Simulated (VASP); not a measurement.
# BaTiO3 (R3m) in VASP: notebook

The runs below take BaTiO3 through single point, with r2SCAN+U.

All numbers are computed with VASP 6.6.1; they aren't measurements. Logs are shortened: lines on timing, memory, paths and dates and some standing lists are left out, and cuts for length are marked.

## Step 1: The cell of the first run

The structure is trigonal, space group R3m (No. 160). The conventional cell has a = 5.655 Å, b = 5.655 Å, c = 6.955 Å, α = 90.00°, β = 90.00°, γ = 120.00°. Ba (site symmetry 3m) has 12 O at 2.79 to 2.89 Å and 8 Ti at 3.37 to 3.59 Å within 3.7 Å. Ti (site symmetry 3m) has 6 O at 1.87 to 2.14 Å within 2.5 Å. O (site symmetry m) has 2 Ti at 1.87 to 2.14 Å within 2.5 Å.

## Step 2: Single point, r2SCAN+U

Contents of POSCAR:

```
BaTiO3
1.0
    2.8273666100      1.6323808700      2.3183934900
   -2.8273666100      1.6323808700      2.3183934900
    0.0000000000     -3.2647617400      2.3183934900
Ba Ti O
1 1 3
Direct
    0.0000000000      0.0000000000      0.0000000000
    0.4845000003      0.4845000003      0.4845000003
    0.5086000008      0.5086000008      0.0175000010
    0.0175000007      0.5086000000      0.5086000018
    0.5086000000      0.0175000007      0.5086000018
```

Contents of INCAR.step1:

```
  ALGO = Normal
  EDIFF = 1E-4
  ENCUT = 520
  GGA = PE
  ISMEAR = 0
  LASPH = T
  LCHARG = F
  LDAU = T
  LDAUJ = 0 0 0
  LDAUL = -1 2 -1
  LDAUTYPE = 2
  LDAUU = 0 5 0
  LMAXMIX = 4
  LREAL = F
  LWAVE = T
  NBANDS = 28
  NELM = 150
  PREC = Accurate
  SIGMA = 0.01
```

Contents of INCAR.step2:

```
  ALGO = Normal
  EDIFF = 1E-6
  ENCUT = 520
  ISIF = 2
  ISMEAR = 0
  ISTART = 1
  LASPH = T
  LCHARG = F
  LDAU = T
  LDAUJ = 0 0 0
  LDAUL = -1 2 -1
  LDAUPRINT = 1
  LDAUTYPE = 2
  LDAUU = 0 5 0
  LMAXMIX = 4
  LMIXTAU = T
  LREAL = F
  LWAVE = F
  METAGGA = R2SCAN
  NBANDS = 28
  NELM = 150
  PREC = Accurate
  SIGMA = 0.01
```

Contents of KPOINTS:

```
k-points
0
Gamma
  6 6 6
```

Potentials or basis: VASP PAW PBE potentials, release 64 (Ba_sv, Ti_sv, O).

Launch:

```
$ cat potpaw_PBE.64/Ba_sv/POTCAR potpaw_PBE.64/Ti_sv/POTCAR potpaw_PBE.64/O/POTCAR > POTCAR
$ cp INCAR.step1 INCAR
$ mpirun -np 1 vasp_std > vasp.out
$ cp INCAR.step2 INCAR
$ mpirun -np 1 vasp_std > vasp.out
```

OUTCAR:

```text
EDIFF = 1E-6
   ENCUT = 520
   ISIF = 2
   ISMEAR = 0
   ISTART = 1
   LASPH = T
   LREAL = F
   METAGGA = R2SCAN
   NELM = 150
   PREC = Accurate

 ion  position               nearest neighbor table
   1  0.000  0.000  0.000-   3 2.79   4 2.79   5 2.79   4 2.83   5 2.83   3 2.83   3 2.83   5 2.83
                             4 2.83   3 2.89   4 2.89   5 2.89   2 3.37   2 3.43   2 3.43   2 3.43
   2  0.485  0.485  0.485-   3 1.87   4 1.87   5 1.87   3 2.14   4 2.14   5 2.14   1 3.37   1 3.43
                             1 3.43   1 3.43   1 3.50   1 3.50   1 3.50   1 3.59
   3  0.509  0.509  0.018-   2 1.87   2 2.14   1 2.79   1 2.83   1 2.83   1 2.89
   4  0.018  0.509  0.509-   2 1.87   2 2.14   1 2.79   1 2.83   1 2.83   1 2.89
   5  0.509  0.018  0.509-   2 1.87   2 2.14   1 2.79   1 2.83   1 2.83   1 2.89

  LATTYP: Found a trigonal (rhomboedric) cell.
 ALAT       =     4.0041999983
 COS(alpha) =     0.0028448809

  Lattice vectors:

 A1 = (   2.8273666100,   1.6323808700,   2.3183934900)
 A2 = (  -2.8273666100,   1.6323808700,   2.3183934900)
 A3 = (   0.0000000000,  -3.2647617400,   2.3183934900)

Analysis of symmetry for initial positions (statically):
=====================================================================
 Subroutine PRICEL returns:
 Original cell was already a primitive cell.

 Routine SETGRP: Setting up the symmetry group for a
 trigonal (rhombohedral) supercell.

 Subroutine GETGRP returns: Found  6 space group operations
 (whereof  6 operations were pure point group operations)
 out of a pool of 12 trial point group operations.

The static configuration has the point symmetry C_3v.

Analysis of symmetry for dynamics (positions and initial velocities):
=====================================================================
 Subroutine PRICEL returns:
 Original cell was already a primitive cell.

 Routine SETGRP: Setting up the symmetry group for a
 trigonal (rhombohedral) supercell.

 Subroutine GETGRP returns: Found  6 space group operations
[... 153 lines left out ...]

 onsite density matrix

spin component  1

  0.1556 -0.0000 -0.0000  0.0695 -0.0000
 -0.0000  0.1871 -0.0000 -0.0000  0.0695
 -0.0000 -0.0000  0.0987 -0.0000 -0.0000
  0.0695 -0.0000 -0.0000  0.1871  0.0000
 -0.0000  0.0695 -0.0000  0.0000  0.1556

spin component  2

  0.1556 -0.0000 -0.0000  0.0695 -0.0000
 -0.0000  0.1871 -0.0000 -0.0000  0.0695
 -0.0000 -0.0000  0.0987 -0.0000 -0.0000
  0.0695 -0.0000 -0.0000  0.1871  0.0000
 -0.0000  0.0695 -0.0000  0.0000  0.1556

 occupancies and eigenvectors

  o =  0.0987  v =  0.0000  0.0000 -1.0000 -0.0000 -0.0000  0.0000  0.0000  0.0000  0.0000  0.0000      0.0000  0.0000  0.0000  0.0000  0.0000  0.0000  0.0000  0.0000  0.0000  0.0000
  o =  0.0987  v =  0.0000  0.0000  0.0000  0.0000  0.0000  0.0000  0.0000 -1.0000 -0.0000 -0.0000      0.0000  0.0000  0.0000  0.0000  0.0000  0.0000  0.0000  0.0000  0.0000  0.0000
  o =  0.1000  v =  0.0000 -0.6241 -0.0000  0.0000  0.7814  0.0000  0.0000  0.0000  0.0000  0.0000      0.0000  0.0000  0.0000  0.0000  0.0000  0.0000  0.0000  0.0000  0.0000  0.0000
  o =  0.1000  v =  0.0000  0.0000  0.0000  0.0000  0.0000  0.0000 -0.6241 -0.0000  0.0000  0.7814      0.0000  0.0000  0.0000  0.0000  0.0000  0.0000  0.0000  0.0000  0.0000  0.0000
  o =  0.1000  v =  0.0000  0.0000  0.0000  0.0000  0.0000 -0.7814  0.0000 -0.0000  0.6241 -0.0000      0.0000  0.0000  0.0000  0.0000  0.0000  0.0000  0.0000  0.0000  0.0000  0.0000
  o =  0.1000  v = -0.7814  0.0000 -0.0000  0.6241 -0.0000  0.0000  0.0000  0.0000  0.0000  0.0000      0.0000  0.0000  0.0000  0.0000  0.0000  0.0000  0.0000  0.0000  0.0000  0.0000
  o =  0.2426  v =  0.0000  0.0000  0.0000  0.0000  0.0000  0.0000 -0.7814  0.0000 -0.0000 -0.6241      0.0000  0.0000  0.0000  0.0000  0.0000  0.0000  0.0000  0.0000  0.0000  0.0000
  o =  0.2426  v =  0.0000 -0.7814  0.0000 -0.0000 -0.6241  0.0000  0.0000  0.0000  0.0000  0.0000      0.0000  0.0000  0.0000  0.0000  0.0000  0.0000  0.0000  0.0000  0.0000  0.0000
  o =  0.2426  v =  0.6241  0.0000 -0.0000  0.7814 -0.0000  0.0000  0.0000  0.0000  0.0000  0.0000      0.0000  0.0000  0.0000  0.0000  0.0000  0.0000  0.0000  0.0000  0.0000  0.0000
  o =  0.2426  v =  0.0000  0.0000  0.0000  0.0000  0.0000  0.6241  0.0000 -0.0000  0.7814 -0.0000      0.0000  0.0000  0.0000  0.0000  0.0000  0.0000  0.0000  0.0000  0.0000  0.0000

 number of electron      39.9999999 magnetization

 Free energy of the ion-electron system (eV)
  ---------------------------------------------------
  ext. energy  EPLUGINS =         0.00000000
  ---------------------------------------------------
  free energy    TOTEN  =       -70.90218360 eV

  energy without entropy =      -70.90218360  energy(sigma->0) =      -70.90218360

 E-fermi :   3.8371     XC(G=0): -11.9008

 val. band max:        3.6241860284   @ k =   0.5000   0.5000   0.5000
 cond. band min:       7.0064940889   @ k =   0.0000   0.0000   0.0000
 fundamental gap:      3.3823080606
 Fermi energy:         3.8370823563

 k-point     1 :       0.0000    0.0000    0.0000
  band No.  band energies     occupation
      1     -56.1836      2.00000
      2     -31.3239      2.00000
      3     -31.3179      2.00000
      4     -31.3179      2.00000
      5     -21.8471      2.00000
      6     -14.2384      2.00000
[... 733 lines left out ...]
     27      12.4360      0.00000
     28      12.9400      0.00000

 [... further k-points ...]
[... 5 lines left out ...]
  --------------------------------------------------------------------------------------
  -------------------------------------------------------------------------------------
  Total        3.5324976      3.5324976      3.1379935      0.0000000      0.0000000     -0.0000000
  in kB       88.1557080     88.1557076     78.3106082      0.0000000      0.0000000     -0.0000000
  external PRESSURE =      84.8740079 kB  Pullay stress =       0.0000000 kB

 VOLUME and BASIS-vectors are now :
 -----------------------------------------------------------------------------
  energy-cutoff  :      520.00
  volume of cell :       64.20
      direct lattice vectors                 reciprocal lattice vectors
     2.827366610  1.632380870  2.318393490     0.176843002  0.102100355  0.143777721
    -2.827366610  1.632380870  2.318393490    -0.176843002  0.102100355  0.143777721
     0.000000000 -3.264761740  2.318393490     0.000000000 -0.204200710  0.143777721

 POSITION                                       TOTAL-FORCE (eV/Angst)
 -----------------------------------------------------------------------------------
      0.00000      0.00000      0.00000         0.000000     -0.000000     -0.145838
      0.00000      0.00000      3.36978         0.000000     -0.000000      1.654902
      0.00000      1.60332      2.39884         0.000000      0.740416     -0.503021
     -1.38852     -0.80166      2.39884        -0.641219     -0.370208     -0.503021
      1.38852     -0.80166      2.39884         0.641219     -0.370208     -0.503021
 -----------------------------------------------------------------------------------
    total drift:                                0.000000      0.000012     -0.006209

  FREE ENERGIE OF THE ION-ELECTRON SYSTEM (eV)
  ---------------------------------------------------
  free  energy   TOTEN  =       -70.9021836043 eV

  energy  without entropy=      -70.9021836043  energy(sigma->0) =      -70.90218360
```

OUTCAR.step1:

```text
EDIFF = 1E-4
   ENCUT = 520
   GGA = PE
   ISMEAR = 0
[... 984 lines left out ...]
      0.00000      0.00000      3.36978         0.000000     -0.000000      1.541121
      0.00000      1.60332      2.39884         0.000000      0.752475     -0.466031
     -1.38852     -0.80166      2.39884        -0.651662     -0.376237     -0.466031
      1.38852     -0.80166      2.39884         0.651662     -0.376237     -0.466031
 -----------------------------------------------------------------------------------
    total drift:                                0.000000      0.000012      0.002702

  FREE ENERGIE OF THE ION-ELECTRON SYSTEM (eV)
  ---------------------------------------------------
  free  energy   TOTEN  =       -36.5211837851 eV

  energy  without entropy=      -36.5211837851  energy(sigma->0) =      -36.52118379
```

OSZICAR.step1:

```text
N       E                     dE             d eps       ncg     rms          rms(c)
DAV:   1     0.444377845863E+03    0.44438E+03   -0.20688E+04  1792   0.155E+03
DAV:   2    -0.301872054222E+01   -0.44740E+03   -0.42936E+03  2048   0.431E+02
DAV:   3    -0.462895834049E+02   -0.43271E+02   -0.42869E+02  2516   0.134E+02
DAV:   4    -0.483195662725E+02   -0.20300E+01   -0.20247E+01  2712   0.246E+01
DAV:   5    -0.483784080662E+02   -0.58842E-01   -0.58830E-01  2424   0.333E+00    0.241E+01
DAV:   6    -0.362744043335E+02    0.12104E+02   -0.55832E+01  2696   0.701E+01    0.901E+00
DAV:   7    -0.365477156812E+02   -0.27331E+00   -0.70178E+00  2352   0.155E+01    0.577E+00
DAV:   8    -0.365444553002E+02    0.32604E-02   -0.13277E+00  2264   0.975E+00    0.198E+00
DAV:   9    -0.365247032191E+02    0.19752E-01   -0.16835E-01  2208   0.385E+00    0.100E+00
DAV:  10    -0.365294332529E+02   -0.47300E-02   -0.10807E-01  2088   0.213E+00    0.769E-01
DAV:  11    -0.365214680445E+02    0.79652E-02   -0.41699E-02  2580   0.177E+00    0.208E-01
DAV:  12    -0.365212424245E+02    0.22562E-03   -0.44044E-03  2236   0.673E-01    0.942E-02
DAV:  13    -0.365211837851E+02    0.58639E-04   -0.51554E-04  2044   0.221E-01
   1 F= -.36521184E+02 E0= -.36521184E+02  d E =-.301638-124
```

Wall time 91 s (1 thread of Intel Xeon 6975P-C (Granite Rapids), shared host); peak memory 0.21 GiB.

Results:

| Quantity | Value |
| --- | --- |
| Free energy | -70.9022 eV |
| Pressure | 8.5 GPa |
| Largest force | 1.655 eV/Å |
| Band gap on the k mesh | 3.38 eV (least direct gap 3.80 eV) |

Forces on the atoms (eV/Å):
```
Ba   0.000  0.000 -0.146
Ti   0.000  0.000  1.655
O    0.000  0.740 -0.503
O   -0.641 -0.370 -0.503
O    0.641 -0.370 -0.503
```

Stress tensor (GPa, compression positive):
```
8.82 0.00 0.00
0.00 8.82 0.00
0.00 0.00 7.83
```

Eigenvalues of the final occupation matrices:
| site | spin | trace | eigenvalues |
| --- | --- | --- | --- |
| site 2 d | 1 | 0.78 | 0.10 0.10 0.10 0.24 0.24 |
| site 2 d | 2 | 0.78 | 0.10 0.10 0.10 0.24 0.24 |

Caveat: the cell stands under pressure; the PAW data sets were made with another functional, which shifts forces and pressure a little; spin-orbit coupling is left out, which moves the levels of the heavy elements. A k mesh can miss the band edges.

## Step 3: Single point, r2SCAN+U

POSCAR is that of step 2.

Contents of INCAR.step1:

```
SYSTEM = BaTiO3
PREC = Accurate ; ENCUT = 520
ISMEAR = 0 ; SIGMA = 0.01
LREAL = .FALSE. ; LASPH = .TRUE.
NELM = 150 ; LMAXMIX = 4
LDAU = .TRUE. ; LDAUTYPE = 2
LDAUL = -1 2 -1 ; LDAUU = 0 7 0
LDAUJ = 0 0 0 ; NBANDS = 28
GGA = PE ; ALGO = Normal
EDIFF = 1E-4 ; LWAVE = .TRUE.
LCHARG = .FALSE.
```

Contents of INCAR.step2:

```
SYSTEM = BaTiO3
PREC = Accurate ; ENCUT = 520
EDIFF = 1E-7 ; ISMEAR = 0
SIGMA = 0.01 ; LREAL = .FALSE.
LASPH = .TRUE. ; NELM = 150
ALGO = Normal ; ISIF = 2
LWAVE = .FALSE. ; LCHARG = .FALSE.
LMAXMIX = 4 ; LDAU = .TRUE.
LDAUTYPE = 2 ; LDAUL = -1 2 -1
LDAUU = 0 7 0 ; LDAUJ = 0 0 0
LDAUPRINT = 1 ; METAGGA = R2SCAN
LMIXTAU = .TRUE. ; NBANDS = 28
ISTART = 1
```

Contents of KPOINTS:

```
regular mesh
0
G
  6 6 6
  0 0 0
```

Potentials or basis: VASP PAW PBE potentials, release 64 (Ba_sv, Ti_sv, O).

Launch:

```
$ cat potpaw_PBE.64/Ba_sv/POTCAR potpaw_PBE.64/Ti_sv/POTCAR potpaw_PBE.64/O/POTCAR > POTCAR
$ cp INCAR.step1 INCAR
$ mpirun -np 1 vasp_std > vasp.out
$ cp INCAR.step2 INCAR
$ mpirun -np 1 vasp_std > vasp.out
```

Wall time 94 s (1 thread of Intel Xeon 6975P-C (Granite Rapids), shared host); peak memory 0.21 GiB.

Results (log left out):

```
Free energy            : -69.6565 eV
Pressure               : 10.4 GPa
Largest force          : 2.221 eV/Å
Band gap on the k mesh : 3.66 eV (least direct gap 4.08 eV)
```

Forces in eV/Å, atoms in the order of the input:
```
Ba   0.000  0.000 -0.157
Ti   0.000  0.000  2.221
O    0.000  0.999 -0.688
O   -0.865 -0.499 -0.688
O    0.865 -0.499 -0.688
```

Stress tensor (GPa, compression positive):
```
10.84  0.00  0.00
 0.00 10.84  0.00
 0.00  0.00  9.50
```

Levels at points of the mesh, in eV from the valence-band top:
```csv
k point,band 17,band 18,band 19,band 20,band 21,band 22,band 23,band 24
"(0.00, 0.00, 0.00)",-1.12,-0.46,-0.42,-0.42,3.66,3.66,3.74,4.90
"(0.50, 0.00, 0.00)",-1.61,-1.56,-1.01,-0.95,3.89,4.86,5.10,5.20
"(0.50, 0.50, 0.00)",-1.92,-0.93,-0.89,-0.09,5.18,5.19,5.46,5.57
"(0.50, 0.50, 0.50)",-2.21,-0.02,-0.02,0.00,5.67,5.83,5.83,7.16
```

Eigenvalues of the final occupation matrices:
| site | spin | trace | eigenvalues |
| --- | --- | --- | --- |
| site 2 d | 1 | 0.75 | 0.09 0.09 0.09 0.24 0.24 |
| site 2 d | 2 | 0.75 | 0.09 0.09 0.09 0.24 0.24 |

Caveat: the cell stands under pressure; the PAW data sets were made with another functional, which shifts forces and pressure a little; spin-orbit coupling is left out, which moves the levels of the heavy elements. A k mesh can miss the band edges.
